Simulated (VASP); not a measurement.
Wanted: the native input for a VASP 6.6.1 run.

```yaml
Task: single point
Functional: PBE
Potentials_or_basis: VASP PAW PBE potentials, release 64 (Mg, Se)
Cutoff: 600 eV
k_mesh: 7 × 7 × 4
Occupations: fermi-dirac, width 0.01 eV
Spin: no spin polarisation
Dipole_correction: no
Further_INCAR_settings: ALGO = Normal; EDIFF = 1e-06; NBANDS = 16
```

The structure of MgSe lies in POSCAR:

```
MgSe
1.0
    4.1792525412      0.0000000000      0.0000000000
   -2.0896262706      3.6193388695      0.0000000000
    0.0000000000      0.0000000000      6.8167178300
Mg Se
2 2
Direct
    0.6666666667      0.3333333333      0.4983122400
    0.3333333333      0.6666666667      0.9983122400
    0.6666666667      0.3333333333      0.8766877600
    0.3333333333      0.6666666667      0.3766877600
```

This cell differs from its parent crystal: equal xx and yy strain of -1 %.

The input as run:

INCAR

```
PREC = Accurate
ENCUT = 600
EDIFF = 1E-6
ISMEAR = -1
SIGMA = 0.01
LREAL = False
LASPH = True
NELM = 120
ALGO = Normal
ISIF = 2
LWAVE = False
LCHARG = False
GGA = PE
NBANDS = 16
GGA_COMPAT = False
```

KPOINTS

```
regular mesh
0
Gamma
  7 7 4
```

Potentials or basis: VASP PAW PBE potentials, release 64 (Mg, Se).

Run with:

```bash
$ cat potpaw_PBE.64/Mg/POTCAR potpaw_PBE.64/Se/POTCAR > POTCAR
$ mpirun -np 1 vasp_std > vasp.out
```

It gave:

```
Pressure               : 2.1 GPa
Largest force          : 0.062 eV/Å
Band gap on the k mesh : 2.76 eV, direct
```

Caveat: the cell differs from its parent crystal (equal xx and yy strain of -1 %).

It took 27 s on 1 thread of Intel(R) Xeon(R) 6975P-C (Granite Rapids) (shared host), peak memory 0.25 GiB.
